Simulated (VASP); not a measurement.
# SiS2 (I-42d) in VASP: a series of runs

SiS2 is run at these levels: PBE; tasks: density of states, electric field gradients.

Program: VASP 6.6.1. These are calculated values, not measurements. Logs are shortened: lines on timing, memory, paths and dates and some standing lists are left out, and cuts for length are marked.

### Step 1. The cell of the first run

The structure is tetragonal, space group I-42d (No. 122). The conventional cell has a = 5.420 Å, b = 5.420 Å, c = 8.718 Å, α = 90.00°, β = 90.00°, γ = 90.00°. Si (site symmetry -4) has 4 S at 2.13 Å within 2.8 Å. Within 2.8 Å of S (site symmetry 2) lie 2 Si at 2.13 Å.

### Step 2. Density of states, PBE

File POSCAR:

```
SiS2
1.0
   -2.7100000000      2.7100000000      4.3590000000
    2.7100000000     -2.7100000000      4.3590000000
    2.7100000000      2.7100000000     -4.3590000000
Si S
2 4
Direct
    0.0000000000      0.0000000000      0.0000000000
    0.7500000000      0.2500000000      0.5000000000
    0.3750000000      0.3522000000      0.4772000000
    0.6478000000      0.1250000000      0.0228000000
    0.8750000000      0.8978000000      0.5228000000
    0.1022000000      0.6250000000      0.9772000000
```

File INCAR.step1:

```
SYSTEM = SiS2
PREC = Accurate ; ENCUT = 520
EDIFF = 1E-6 ; ISMEAR = -1
SIGMA = 0.03 ; LREAL = .FALSE.
LASPH = .TRUE. ; NELM = 100
ALGO = Normal ; ISIF = 2
LWAVE = .FALSE. ; LCHARG = .TRUE.
GGA = PE ; NBANDS = 25
ISYM = 0
```

File KPOINTS.step1:

```
regular mesh
0
G
  5 5 6
  0 0 0
```

File INCAR.step2:

```
SYSTEM = SiS2
PREC = Accurate ; ENCUT = 520
EDIFF = 1E-6 ; ISMEAR = -5
SIGMA = 0.03 ; LREAL = .FALSE.
LASPH = .TRUE. ; NELM = 100
ALGO = Normal ; ISIF = 2
LWAVE = .FALSE. ; LCHARG = .FALSE.
GGA = PE ; LORBIT = 11
NEDOS = 1001 ; ICHARG = 11
ISYM = 0
```

File KPOINTS.step2:

```
regular mesh
0
G
  8 8 9
  0 0 0
```

Potentials or basis: VASP PAW PBE potentials, release 64 (Si, S).

Command:

```bash
$ cat potpaw_PBE.64/Si/POTCAR potpaw_PBE.64/S/POTCAR > POTCAR
$ cp INCAR.step1 INCAR
$ cp KPOINTS.step1 KPOINTS
$ mpirun -np 1 vasp_std > vasp.out
$ cp INCAR.step2 INCAR
$ cp KPOINTS.step2 KPOINTS
$ mpirun -np 1 vasp_std > vasp.out
```

OUTCAR:

```text
SYSTEM = SiS2
   PREC = Accurate
   ENCUT = 520
   EDIFF = 1E-6
   ISMEAR = -5
   LREAL = .FALSE.
   LASPH = .TRUE.
   NELM = 100
   ISIF = 2
   GGA = PE
   LORBIT = 11
   ICHARG = 11
   ISYM = 0

 ion  position               nearest neighbor table
   1  0.000  0.000  0.000-   3 2.13   4 2.13   5 2.13   6 2.13
   2  0.750  0.250  0.500-   3 2.13   4 2.13   5 2.13   6 2.13
   3  0.375  0.352  0.477-   1 2.13   2 2.13
   4  0.648  0.125  0.023-   1 2.13   2 2.13
   5  0.875  0.898  0.523-   1 2.13   2 2.13
   6  0.102  0.625  0.977-   1 2.13   2 2.13

IMPORTANT INFORMATION: All symmetrisations will be switched off!
NOSYMM: (Re-)initialisation of all symmetry stuff for point group C_1.

----------------------------------------------------------------------------------------

                                     Primitive cell

  volume of cell :     128.0517

  direct lattice vectors                    reciprocal lattice vectors
    -2.710000000  2.710000000  4.359000000     0.000000000  0.184501845  0.114705208
     2.710000000 -2.710000000  4.359000000     0.184501845  0.000000000  0.114705208
     2.710000000  2.710000000 -4.359000000     0.184501845  0.184501845  0.000000000

  length of vectors
     5.804229579  5.804229579  5.804229579     0.217251503  0.217251503  0.260925012

  position of ions in fractional coordinates (direct lattice)
     0.000000000  0.000000000  0.000000000
     0.750000000  0.250000000  0.500000000
     0.375000000  0.352200000  0.477200000
     0.647800000  0.125000000  0.022800000
     0.875000000  0.897800000  0.522800000
     0.102200000  0.625000000  0.977200000

  ion indices of the primitive-cell ions
   primitive index   ion index
                 1           1
                 2           2
                 3           3
                 4           4
                 5           5
                 6           6

----------------------------------------------------------------------------------------

 KPOINTS: regular mesh

Automatic generation of k-mesh.
 Grid dimensions read from file:
 generate k-points for:    8    8    9

 Generating k-lattice:

  Cartesian coordinates                     Fractional coordinates (reciprocal lattice)
     0.000000000  0.023062731  0.014338151     0.125000000  0.000000000 -0.000000000
     0.023062731  0.000000000  0.014338151     0.000000000  0.125000000 -0.000000000
     0.020500205  0.020500205  0.000000000     0.000000000  0.000000000  0.111111111

  Length of vectors
     0.027156438  0.027156438  0.028991668

  Shift w.r.t. Gamma in fractional coordinates (k-lattice)
     0.000000000  0.000000000  0.000000000

 -----------------------------------------------------------------------------
|                                                                             |
|           W    W    AA    RRRRR   N    N  II  N    N   GGGG   !!!           |
|           W    W   A  A   R    R  NN   N  II  NN   N  G    G  !!!           |
|           W    W  A    A  R    R  N N  N  II  N N  N  G       !!!           |
|           W WW W  AAAAAA  RRRRR   N  N N  II  N  N N  G  GGG   !            |
|           WW  WW  A    A  R   R   N   NN  II  N   NN  G    G                |
|           W    W  A    A  R    R  N    N  II  N    N   GGGG   !!!           |
|                                                                             |
|     Your reciprocal lattice and k-lattice belong to different lattice       |
|     classes:                                                                |
|                                                                             |
|        The reciprocal lattice is body-centered tetragonal,                  |
|        whereas your k-lattice is base-centered monoclinic.                  |
|                                                                             |
|     Results are often still useful ...                                      |
|                                                                             |
 -----------------------------------------------------------------------------

 WARNING: IBZKPT: internal override: KBLOWUP is changed to .FALSE.
      ... skipping the blow-up phase ...

 TETIRR: Found   1728 inequivalent tetrahedra from     3456

 Subroutine IBZKPT returns following result:
 ===========================================

 Found    290 irreducible k-points:

 Following reciprocal coordinates:
            Coordinates               Weight
  0.000000  0.000000  0.000000      1.000000
  0.125000  0.000000 -0.000000      2.000000
  0.250000  0.000000 -0.000000      2.000000
  0.375000  0.000000 -0.000000      2.000000
  0.500000  0.000000 -0.000000      1.000000
  0.000000  0.125000 -0.000000      2.000000
[... 16 lines left out ...]
  0.125000  0.375000 -0.000000      2.000000
  0.250000  0.375000 -0.000000      2.000000
 [... further k-points ...]
   k-points           NKPTS =    290   k-points in BZ     NKDIM =    290   number of bands    NBANDS=     20
   number of dos      NEDOS =   1001   number of ions     NIONS =      6
   total plane-waves  NPLWV = 110592
   dimension x,y,z NGX =    48 NGY =   48 NGZ =   48
   dimension x,y,z NGXF=    96 NGYF=   96 NGZF=   96
   ions per type =               2   4
   NGX,Y,Z   is equivalent  to a cutoff of  13.75, 13.75, 13.75 a.u.
   NGXF,Y,Z  is equivalent  to a cutoff of  27.50, 27.50, 27.50 a.u.
 SYSTEM =  SiS2
   PREC   = accura    normal or accurate (medium, high low for compatibility)
   ISTART =      0    job   : 0-new  1-cont  2-samecut
   ICHARG =     11    charge: 1-file 2-atom 10-const
   ISPIN  =      1    spin polarized calculation?
   LNONCOLLINEAR =      F non collinear calculations
   LSORBIT =      F    spin-orbit coupling
   LASPH  =      T    aspherical Exc in radial PAW
   ENCUT  =  520.0 eV  38.22 Ry    6.18 a.u.  10.79 10.79 10.79*2*pi/ulx,y,z
   NELM   =    100;   NELMIN=  2; NELMDL=  0     # of ELM steps
   EDIFF  = 0.1E-05   stopping-criterion for ELM
   LREAL  =      F    real-space projection
   EDIFFG = 0.1E-04   stopping-criterion for IOM
   NSW    =      0    number of steps for IOM
   IBRION =     -1    ionic relax: 0-MD 1-quasi-New 2-CG
   NFREE  =      0    steps in history (QN), initial steepest desc. (CG)
   ISIF   =      2    stress and relaxation
   ISYM   =      0    0-nonsym 1-usesym 2-fastsym
   POTIM  = 0.5000    time-step for ionic-motion
   TEBEG  =    0.0;   TEEND  =   0.0 temperature during run
   PSTRESS=    0.0 pullay stress
   NELECT =      32.0000    total number of electrons
   NUPDOWN=      -1.0000    fix difference up-down
   EMIN   =  10.00;   EMAX   =-10.00  energy-range for DOS
   EFERMI =   0.00;   METHOD = LEGACY
   ISMEAR =    -5;   SIGMA  =   0.03  broadening in eV -4-tet -1-fermi 0-gaus
   EFERMI_NEDOS =   21; number of points for ismear=-14 and -15
   IALGO  =     38    algorithm
   IMIX   =      4    mixing-type and parameters
     AMIX     =   0.40;   BMIX     =  1.00
     AMIX_MAG =   1.60;   BMIX_MAG =  1.00
  volume/ion in A,a.u.               =      21.34       144.02
  Fermi-wavevector in a.u.,A,eV,Ry     =   1.031169  1.948626 14.467193  1.063309
  Thomas-Fermi vector in A             =   2.165303
   LORBIT       =     11    0 simple, 1 ext, 2 COOP (PROOUT), +10 PAW based schemes
   GGA     = PE    functional components
   LHFCALC =     F    Hartree Fock is set to
   AEXX    =    0.0000 exact exchange contribution
   IVDW    =     0    specifies the selected vdW correction
   LEPSILON=     F    determine dielectric tensor
   LRPA    =     F    only Hartree local field effects (RPA)
 non-spin polarized calculation
 Fermi weights with tetrahedron method with Bloechl corrections
  energy-cutoff  :      520.00
  volume of cell :      128.05
 maximum number of plane-waves:      3472
 NGX is ok and might be reduce to    48

 number of electron      31.9999997 magnetization

 Free energy of the ion-electron system (eV)
  ---------------------------------------------------
  ext. energy  EPLUGINS =         0.00000000
  ---------------------------------------------------
  free energy    TOTEN  =       -31.05872633 eV

  energy without entropy =      -31.05872633  energy(sigma->0) =      -31.05872633

 E-fermi :   3.1775     XC(G=0):  -9.0376

 val. band max:        3.1605593265   @ k =  -0.3750   0.3750   0.3333
 cond. band min:       6.1679895346   @ k =   0.0000   0.0000   0.0000
 fundamental gap:      3.0074302080
 Fermi energy:         3.1774885705

 k-point     1 :       0.0000    0.0000    0.0000
  band No.  band energies     occupation
      1     -11.1620      2.00000
      2      -8.7115      2.00000
      3      -8.7115      2.00000
      4      -8.2188      2.00000
      5      -5.2062      2.00000
      6      -1.7160      2.00000
[... 12 lines left out ...]
     19       7.4994      0.00000
     20       8.8418      0.00000

 k-point     2 :       0.1250    0.0000   -0.0000
  band No.  band energies     occupation
      1     -11.1019      2.00000
      2      -8.7899      2.00000
      3      -8.7308      2.00000
      4      -8.2879      2.00000
      5      -5.0883      2.00000
      6      -1.9379      2.00000
[... 12 lines left out ...]
     19       7.6718      0.00000
     20       8.6954      0.00000

 k-point     3 :       0.2500    0.0000   -0.0000
  band No.  band energies     occupation
      1     -10.9322      2.00000
      2      -9.0434      2.00000
      3      -8.7654      2.00000
      4      -8.4097      2.00000
      5      -4.8104      2.00000
      6      -2.2277      2.00000
[... 12 lines left out ...]
     19       7.8191      0.00000
     20       8.3372      0.00000

 k-point     4 :       0.3750    0.0000   -0.0000
  band No.  band energies     occupation
      1     -10.6992      2.00000
      2      -9.3844      2.00000
      3      -8.7848      2.00000
      4      -8.5043      2.00000
      5      -4.5357      2.00000
      6      -2.3679      2.00000
[... 12 lines left out ...]
     19       7.8312      0.00000
     20       8.1042      0.00000

 k-point     5 :       0.5000    0.0000   -0.0000
  band No.  band energies     occupation
      1     -10.5598      2.00000
      2      -9.5703      2.00000
      3      -8.7876      2.00000
      4      -8.5429      2.00000
      5      -4.4226      2.00000
      6      -2.3920      2.00000
[... 12 lines left out ...]
     19       7.7331      0.00000
     20       8.2006      0.00000
[... 353 lines left out ...]
      6      -2.4129      2.00000
[... 12 lines left out ...]
     19       7.8526      0.00000
     20       8.5161      0.00000

 k-point    22 :       0.0000    0.3750   -0.0000
  band No.  band energies     occupation
      1     -10.6992      2.00000
      2      -9.3844      2.00000
      3      -8.7848      2.00000
      4      -8.5043      2.00000
      5      -4.5357      2.00000
      6      -2.3679      2.00000
[... 12 lines left out ...]
     19       7.8312      0.00000
     20       8.1043      0.00000

 k-point    23 :       0.1250    0.3750   -0.0000
  band No.  band energies     occupation
      1     -10.5839      2.00000
      2      -9.4937      2.00000
      3      -8.8129      2.00000
      4      -8.5749      2.00000
      5      -4.3844      2.00000
      6      -2.5680      2.00000
[... 12 lines left out ...]
     19       7.7962      0.00000
     20       8.0046      0.00000

 k-point    24 :       0.2500    0.3750   -0.0000
  band No.  band energies     occupation
      1     -10.3935      2.00000
      2      -9.6552      2.00000
      3      -8.8651      2.00000
      4      -8.6574      2.00000
      5      -4.1401      2.00000
      6      -2.9547      2.00000
[... 12 lines left out ...]
     19       7.8356      0.00000
     20       7.8990      0.00000

 [... further k-points ...]
[... 5 lines left out ...]
  --------------------------------------------------------------------------------------
  -------------------------------------------------------------------------------------
  Total        2.6345941      2.6346009      2.2643093     -0.0000573      0.0000418      0.0000136
  in kB       32.9639197     32.9640048     28.3309335     -0.0007172      0.0005230      0.0001696
  external PRESSURE =      31.4196193 kB  Pullay stress =       0.0000000 kB

 VOLUME and BASIS-vectors are now :
 -----------------------------------------------------------------------------
  energy-cutoff  :      520.00
  volume of cell :      128.05
      direct lattice vectors                 reciprocal lattice vectors
    -2.710000000  2.710000000  4.359000000     0.000000000  0.184501845  0.114705208
     2.710000000 -2.710000000  4.359000000     0.184501845  0.000000000  0.114705208
     2.710000000  2.710000000 -4.359000000     0.184501845  0.184501845  0.000000000

 POSITION                                       TOTAL-FORCE (eV/Angst)
 -----------------------------------------------------------------------------------
      0.00000      0.00000      0.00000         0.000002      0.000004      0.000003
      0.00000      2.71000      2.17950        -0.000003      0.000002      0.000002
      1.23142      1.35500      1.08975         0.193336     -0.000012     -0.000006
     -1.35500      1.47858      3.26925         0.000002     -0.193335      0.000000
      1.47858      1.35500      5.44875        -0.193340      0.000002      0.000002
      4.06500      1.23142     -1.08975         0.000003      0.193339     -0.000002
 -----------------------------------------------------------------------------------
    total drift:                                0.000005     -0.000001     -0.000001

  FREE ENERGIE OF THE ION-ELECTRON SYSTEM (eV)
  ---------------------------------------------------
  free  energy   TOTEN  =       -31.0587263261 eV

  energy  without entropy=      -31.0587263261  energy(sigma->0) =      -31.05872633

 total charge

# of ion       s       p       d       tot
------------------------------------------
    1        0.709   0.870   0.000   1.579
    2        0.709   0.870   0.000   1.579
    3        1.349   2.425   0.000   3.774
    4        1.349   2.425   0.000   3.774
    5        1.349   2.425   0.000   3.774
    6        1.349   2.425   0.000   3.774
--------------------------------------------------
tot          6.813  11.440   0.000  18.253
```

It took 8.9 min on 1 thread of AMD EPYC 9R45 (Zen 5), shared host; peak memory 0.7 GiB.

Results:

```
Valence electrons inside the program's atomic spheres : Si 1.58; S 3.77
```

Levels at points of the mesh, in eV from the valence-band top:
| k point | band 12 | band 13 | band 14 | band 15 | band 16 | band 17 | band 18 | band 19 | band 20 |
| --- | --- | --- | --- | --- | --- | --- | --- | --- | --- |
| (0.00, 0.00, 0.00) | -1.50 | -1.50 | -0.44 | -0.44 | -0.10 | 3.01 | 4.20 | 4.34 | 5.68 |
| (0.50, 0.00, 0.00) | -2.30 | -1.04 | -1.02 | -0.30 | -0.29 | 3.83 | 4.57 | 4.57 | 5.04 |
| (0.00, 0.50, 0.00) | -2.30 | -1.04 | -1.02 | -0.30 | -0.29 | 3.83 | 4.57 | 4.57 | 5.04 |
| (0.50, 0.50, 0.00) | -1.86 | -0.79 | -0.79 | -0.17 | -0.17 | 3.83 | 3.83 | 4.67 | 4.67 |

[end of part 1 of 2]
